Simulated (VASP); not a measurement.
# C13O: single point with PBE+D3(BJ)

C13O, a slab with vacuum:

```
C O
1.0
     4.92922    0.00000    0.00000
     0.61664    3.55866    0.00000
     0.00000    0.00000   23.54764
C O
13 1
Direct
  0.35643 0.14996 0.16987
  0.85643 0.14996 0.16987
  0.09894 0.20996 0.19870
  0.59894 0.20996 0.19870
  0.08411 0.32993 0.25636
  0.58411 0.32993 0.25636
  0.32667 0.38951 0.28443
  0.82667 0.38951 0.28443
  0.31052 0.51945 0.34448
  0.81052 0.51945 0.34448
  0.05322 0.57793 0.36936
  0.55322 0.57793 0.36936
  0.17822 0.07793 0.54985
  0.17822 0.07793 0.50101
```

* Program: VASP 6.6.1
* Task: single point
* Functional: PBE
* Dispersion: D3(BJ)
* Potentials or basis: VASP PAW PBE potentials, release 64 (C, O)
* Cutoff: 520 eV
* k mesh: 6 × 8 × 1
* Occupations: gaussian, width 0.05 eV
* Spin: no spin polarisation

The largest force is 3.329 eV/Å and the band gap on the k mesh is zero (bands 29 and 30 overlap by 0.06 eV). The dispersion energy per atom is -0.105 eV.

Forces on the atoms (eV/Å):
```
C    0.015  0.465  1.680
C    0.008  0.462  1.677
C   -0.012 -0.948 -3.191
C   -0.005 -0.946 -3.191
C   -0.011  0.469  1.451
C    0.004  0.470  1.458
C   -0.007  0.001  0.023
C    0.004 -0.003  0.012
C    0.001  0.020  0.041
C   -0.005 -0.004 -0.025
C   -0.023  0.002  0.022
C    0.026  0.013  0.084
C   -0.001 -0.001 -0.731
O    0.005  0.001  0.690
```

Levels at points of the mesh, in eV from the Fermi level:
```tsv
k point	band 26	band 27	band 28	band 29	band 30	band 31	band 32	band 33
(0.00, 0.00, 0.00)	-1.50	-0.51	-0.41	-0.35	0.53	0.95	1.36	2.42
(0.50, 0.00, 0.00)	-1.43	-1.43	-0.14	-0.13	-0.04	-0.02	3.08	3.08
(0.00, 0.50, 0.00)	-2.38	-0.45	-0.26	-0.21	0.23	0.58	0.78	2.19
(0.50, 0.50, 0.00)	-1.87	-1.87	0.02	0.02	0.13	0.14	2.85	2.85
```

Wall time 9.1 min on 1 thread of Intel(R) Xeon(R) 6975P-C (Granite Rapids) (shared host), peak memory 0.66 GiB.
